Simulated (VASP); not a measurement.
# Fe (Im-3m) in VASP: single point with PBE

Aim: the single point of Fe with PBE.

Program: VASP 6.6.1. These are calculated values, not measurements. Logs are shortened: lines on timing, memory, paths and dates and some standing lists are left out, and cuts for length are marked.

### 1 The cell of the first run

The structure is cubic, space group Im-3m (No. 229). Conventional cell: a = 2.858 Å, b = 2.858 Å, c = 2.858 Å, α = 90.00°, β = 90.00°, γ = 90.00°. Within 3.3 Å of Fe (site symmetry m-3m) lie 14 Fe at 2.48 to 2.86 Å.

### 2 Single point, PBE

File INCAR:

```
SYSTEM = Fe
PREC     = Accurate       ! precision mode
ENCUT    = 600            ! plane-wave cutoff, eV
EDIFF    = 1E-6           ! SCF threshold, eV
ISMEAR   = -1             ! smearing method
SIGMA    = 0.1            ! smearing width, eV
LREAL    = .False.        ! projectors in reciprocal space
LASPH    = .True.         ! aspherical terms in the spheres
NELM     = 120            ! most SCF steps
ALGO     = Normal         ! electronic algorithm
ISIF     = 2              ! what is computed and relaxed
LWAVE    = .False.        ! write WAVECAR
LCHARG   = .True.         ! write CHGCAR
GGA      = PE             ! functional
LELF     = .True.         ! ELF
LVHAR    = .True.       
NBANDS   = 10             ! bands
GGA_COMPAT= .False.
```

File KPOINTS:

```
Automatic mesh
0
Gamma
  13 13 13
  0 0 0
```

File POSCAR:

```
Fe
1.0
   -1.4290000000      1.4290000000      1.4290000000
    1.4290000000     -1.4290000000      1.4290000000
    1.4290000000      1.4290000000     -1.4290000000
Fe
1
Direct
    0.0000000000      0.0000000000      0.0000000000
```

Potentials or basis: VASP PAW PBE potentials, release 64 (Fe).

Started as:

```sh
$ cat potpaw_PBE.64/Fe/POTCAR > POTCAR
$ mpirun -np 1 vasp_std > vasp.out
```

OUTCAR:

```text
SYSTEM = Fe
   PREC = Accurate
   ENCUT = 600
   EDIFF = 1E-6
   ISMEAR = -1
   LREAL = .False.
   LASPH = .True.
   NELM = 120
   ISIF = 2
   GGA = PE

 ion  position               nearest neighbor table
   1  0.000  0.000  0.000-

  LATTYP: Found a body centered cubic cell.
 ALAT       =     2.8580000000

  Lattice vectors:

 A1 = (  -1.4290000000,   1.4290000000,   1.4290000000)
 A2 = (   1.4290000000,  -1.4290000000,   1.4290000000)
 A3 = (   1.4290000000,   1.4290000000,  -1.4290000000)

Analysis of symmetry for initial positions (statically):
=====================================================================
 Subroutine PRICEL returns:
 Original cell was already a primitive cell.

 Routine SETGRP: Setting up the symmetry group for a
 body centered cubic supercell.

 Subroutine GETGRP returns: Found 48 space group operations
 (whereof 48 operations were pure point group operations)
 out of a pool of 48 trial point group operations.

The static configuration has the point symmetry O_h .

Analysis of symmetry for dynamics (positions and initial velocities):
=====================================================================
 Subroutine PRICEL returns:
 Original cell was already a primitive cell.

 Routine SETGRP: Setting up the symmetry group for a
 body centered cubic supercell.

 Subroutine GETGRP returns: Found 48 space group operations
 (whereof 48 operations were pure point group operations)
 out of a pool of 48 trial point group operations.

The dynamic configuration has the point symmetry O_h .

 Subroutine INISYM returns: Found 48 space group operations
 (whereof 48 operations are pure point group operations),
 and found     1 'primitive' translations

----------------------------------------------------------------------------------------

                                     Primitive cell

  volume of cell :      11.6723

  direct lattice vectors                    reciprocal lattice vectors
    -1.429000000  1.429000000  1.429000000     0.000000000  0.349895031  0.349895031
     1.429000000 -1.429000000  1.429000000     0.349895031  0.000000000  0.349895031
     1.429000000  1.429000000 -1.429000000     0.349895031  0.349895031  0.000000000

  length of vectors
     2.475100604  2.475100604  2.475100604     0.494826299  0.494826299  0.494826299

  position of ions in fractional coordinates (direct lattice)
     0.000000000  0.000000000  0.000000000

  ion indices of the primitive-cell ions
   primitive index   ion index
                 1           1

----------------------------------------------------------------------------------------

 KPOINTS: Automatic mesh

Automatic generation of k-mesh.
 Grid dimensions read from file:
 generate k-points for:   13   13   13

 Generating k-lattice:

  Cartesian coordinates                     Fractional coordinates (reciprocal lattice)
     0.000000000  0.026915002  0.026915002     0.076923077  0.000000000  0.000000000
     0.026915002  0.000000000  0.026915002     0.000000000  0.076923077  0.000000000
     0.026915002  0.026915002  0.000000000     0.000000000  0.000000000  0.076923077

  Length of vectors
     0.038063561  0.038063561  0.038063561

  Shift w.r.t. Gamma in fractional coordinates (k-lattice)
     0.000000000  0.000000000  0.000000000

 Subroutine IBZKPT returns following result:
 ===========================================

 Found     84 irreducible k-points:

 Following reciprocal coordinates:
            Coordinates               Weight
  0.000000  0.000000  0.000000      1.000000
  0.076923  0.000000  0.000000     12.000000
  0.153846  0.000000  0.000000     12.000000
  0.230769  0.000000  0.000000     12.000000
  0.307692  0.000000  0.000000     12.000000
  0.384615  0.000000  0.000000     12.000000
[... 16 lines left out ...]
  0.153846  0.076923  0.076923     24.000000
  0.230769  0.076923  0.076923     24.000000
 [... further k-points ...]
   k-points           NKPTS =     84   k-points in BZ     NKDIM =     84   number of bands    NBANDS=     10
   number of dos      NEDOS =    301   number of ions     NIONS =      1
   total plane-waves  NPLWV =   8000
   dimension x,y,z NGX =    20 NGY =   20 NGZ =   20
   dimension x,y,z NGXF=    40 NGYF=   40 NGZF=   40
   ions per type =               1
   NGX,Y,Z   is equivalent  to a cutoff of  13.43, 13.43, 13.43 a.u.
   NGXF,Y,Z  is equivalent  to a cutoff of  26.87, 26.87, 26.87 a.u.
 SYSTEM =  Fe
   PREC   = accura    normal or accurate (medium, high low for compatibility)
   ISTART =      0    job   : 0-new  1-cont  2-samecut
   ICHARG =      2    charge: 1-file 2-atom 10-const
   ISPIN  =      1    spin polarized calculation?
   LNONCOLLINEAR =      F non collinear calculations
   LSORBIT =      F    spin-orbit coupling
   LASPH  =      T    aspherical Exc in radial PAW
   ENCUT  =  600.0 eV  44.10 Ry    6.64 a.u.   4.94  4.94  4.94*2*pi/ulx,y,z
   NELM   =    120;   NELMIN=  2; NELMDL= -5     # of ELM steps
   EDIFF  = 0.1E-05   stopping-criterion for ELM
   LREAL  =      F    real-space projection
   EDIFFG = 0.1E-04   stopping-criterion for IOM
   NSW    =      0    number of steps for IOM
   IBRION =     -1    ionic relax: 0-MD 1-quasi-New 2-CG
   NFREE  =      0    steps in history (QN), initial steepest desc. (CG)
   ISIF   =      2    stress and relaxation
   ISYM   =      2    0-nonsym 1-usesym 2-fastsym
   POTIM  = 0.5000    time-step for ionic-motion
   TEBEG  =    0.0;   TEEND  =   0.0 temperature during run
   PSTRESS=    0.0 pullay stress
   NELECT =       8.0000    total number of electrons
   NUPDOWN=      -1.0000    fix difference up-down
   EMIN   =  10.00;   EMAX   =-10.00  energy-range for DOS
   EFERMI =   0.00;   METHOD = LEGACY
   ISMEAR =    -1;   SIGMA  =   0.10  broadening in eV -4-tet -1-fermi 0-gaus
   EFERMI_NEDOS =   21; number of points for ismear=-14 and -15
   IALGO  =     38    algorithm
   IMIX   =      4    mixing-type and parameters
     AMIX     =   0.40;   BMIX     =  1.00
     AMIX_MAG =   1.60;   BMIX_MAG =  1.00
  volume/ion in A,a.u.               =      11.67        78.77
  Fermi-wavevector in a.u.,A,eV,Ry     =   1.443397  2.727626 28.346326  2.083396
  Thomas-Fermi vector in A             =   2.561810
   LORBIT       =      0    0 simple, 1 ext, 2 COOP (PROOUT), +10 PAW based schemes
   GGA     = PE    functional components
   LHFCALC =     F    Hartree Fock is set to
   AEXX    =    0.0000 exact exchange contribution
   IVDW    =     0    specifies the selected vdW correction
   LEPSILON=     F    determine dielectric tensor
   LRPA    =     F    only Hartree local field effects (RPA)
 non-spin polarized calculation
  energy-cutoff  :      600.00
  volume of cell :       11.67
 maximum number of plane-waves:       402
   NGX =  9   NGY =  9   NGZ =  9

 number of electron       8.0000000 magnetization

 Free energy of the ion-electron system (eV)
  ---------------------------------------------------
  ext. energy  EPLUGINS =         0.00000000
  ---------------------------------------------------
  free energy    TOTEN  =        -7.73170021 eV

  energy without entropy =       -7.60861857  energy(sigma->0) =       -7.67015939

 E-fermi :   5.6031     XC(G=0): -13.0091

 val. band max:        5.6012557695   @ k =  -0.3846  -0.3846   0.0769
 cond. band min:       5.6037179876   @ k =  -0.3077   0.3077   0.2308
 fundamental gap:      0.0024622181
 Fermi energy:         5.6030951349

 k-point     1 :       0.0000    0.0000    0.0000
  band No.  band energies     occupation
      1      -2.6640      2.00000
      2       4.0721      2.00000
      3       4.0721      2.00000
      4       4.0721      2.00000
      5       5.5758      1.13555
      6       5.5758      1.13554
      7      30.1865      0.00000
      8      30.1865      0.00000
      9      30.1865      0.00000
     10      35.2579      0.00000

 k-point     2 :       0.0769    0.0000    0.0000
  band No.  band energies     occupation
      1      -2.4243      2.00000
      2       4.0038      2.00000
      3       4.0634      2.00000
      4       4.2025      2.00000
      5       5.5071      1.44636
      6       5.5814      1.10804
      7      28.7165      0.00000
      8      29.8294      0.00000
      9      30.0326      0.00000
     10      34.4968      0.00000

 k-point     3 :       0.1538    0.0000    0.0000
  band No.  band energies     occupation
      1      -1.7313      2.00000
      2       3.8178      2.00000
      3       4.0071      2.00000
      4       4.5752      1.99993
      5       5.3774      1.81054
      6       5.6005      1.01303
      7      25.6613      0.00000
      8      28.5930      0.00000
      9      29.6931      0.00000
     10      32.4420      0.00000

 k-point     4 :       0.2308    0.0000    0.0000
  band No.  band energies     occupation
      1      -0.6864      2.00000
      2       3.5634      2.00000
      3       3.8976      2.00000
      4       5.1335      1.98189
      5       5.3332      1.87389
      6       5.6368      0.83301
      7      22.1696      0.00000
      8      26.9389      0.00000
      9      29.3461      0.00000
     10      30.0581      0.00000

 k-point     5 :       0.3077    0.0000    0.0000
  band No.  band energies     occupation
      1       0.4355      2.00000
      2       3.3025      2.00000
      3       3.9851      2.00000
      4       5.4054      1.75670
      5       5.6879      0.59983
      6       5.7769      0.29917
      7      18.7197      0.00000
      8      25.4373      0.00000
      9      28.0309      0.00000
     10      29.0744      0.00000

 k-point     6 :       0.3846    0.0000    0.0000
  band No.  band energies     occupation
      1       1.1256      2.00000
      2       3.0931      2.00000
      3       4.7337      1.99966
      4       5.5249      1.37210
      5       5.7406      0.40370
      6       6.3599      0.00103
      7      15.6423      0.00000
      8      24.3388      0.00000
      9      26.5187      0.00000
     10      28.8962      0.00000
[... 183 lines left out ...]
 k-point    21 :       0.3077    0.3077    0.0000
  band No.  band energies     occupation
      1       2.5455      2.00000
      2       3.0394      2.00000
      3       3.3692      2.00000
      4       5.6458      0.78945
      5       5.8354      0.17849
      6      11.2276      0.00000
      7      13.7546      0.00000
      8      15.4269      0.00000
      9      24.5178      0.00000
     10      32.9165      0.00000

 k-point    22 :       0.0769    0.0769    0.0769
  band No.  band energies     occupation
      1      -1.2880      2.00000
      2       3.7447      2.00000
      3       3.7447      2.00000
      4       4.9643      1.99664
      5       5.4931      1.50064
      6       5.4931      1.50063
      7      25.4716      0.00000
      8      25.4716      0.00000
      9      29.0173      0.00000
     10      31.4892      0.00000

 k-point    23 :       0.1538    0.0769    0.0769
  band No.  band energies     occupation
      1      -0.2718      2.00000
      2       3.4705      2.00000
      3       3.5647      2.00000
      4       5.4334      1.69018
      5       5.5964      1.03348
      6       5.6238      0.89677
      7      22.3365      0.00000
      8      24.0621      0.00000
      9      26.5336      0.00000
     10      32.0326      0.00000

 k-point    24 :       0.2308    0.0769    0.0769
  band No.  band energies     occupation
      1       0.8353      2.00000
      2       3.2160      2.00000
      3       3.5351      2.00000
      4       5.4679      1.58897
      5       5.6833      0.61914
      6       6.4218      0.00056
      7      18.9681      0.00000
      8      22.8769      0.00000
      9      24.8111      0.00000
     10      31.9625      0.00000

 [... further k-points ...]

------------------------ aborting loop because EDIFF is reached ----------------------------------------

  FORCE on cell =-STRESS in cart. coord.  units (eV):
  Direction    XX          YY          ZZ          XY          YZ          ZX
  --------------------------------------------------------------------------------------
  -------------------------------------------------------------------------------------
  Total       -1.5663614     -1.5663614     -1.5663614      0.0000000     -0.0000000      0.0000000
  in kB     -215.0036654   -215.0036654   -215.0036654      0.0000000     -0.0000000      0.0000000
  external PRESSURE =    -215.0036654 kB  Pullay stress =       0.0000000 kB

 VOLUME and BASIS-vectors are now :
 -----------------------------------------------------------------------------
  energy-cutoff  :      600.00
  volume of cell :       11.67
      direct lattice vectors                 reciprocal lattice vectors
    -1.429000000  1.429000000  1.429000000     0.000000000  0.349895031  0.349895031
     1.429000000 -1.429000000  1.429000000     0.349895031  0.000000000  0.349895031
     1.429000000  1.429000000 -1.429000000     0.349895031  0.349895031  0.000000000

 POSITION                                       TOTAL-FORCE (eV/Angst)
 -----------------------------------------------------------------------------------
      0.00000      0.00000      0.00000         0.000000      0.000000     -0.000000
 -----------------------------------------------------------------------------------
    total drift:                                0.000000     -0.000000      0.000000

  FREE ENERGIE OF THE ION-ELECTRON SYSTEM (eV)
  ---------------------------------------------------
  free  energy   TOTEN  =        -7.7317002138 eV

  energy  without entropy=       -7.6086185716  energy(sigma->0) =       -7.67015939
```

Wall time 6.9 s (1 thread of Intel Xeon Platinum 8375C at 2.90GHz (Ice Lake), shared host); peak memory 0.13 GiB.

What came out:

- Free energy: -7.7317 eV
- Pressure: -21.5 GPa
- Band gap on the k mesh: zero (bands 4 and 5 overlap by 1.69 eV)

Caveat: the cell stands under tension; the run has no spin polarisation.
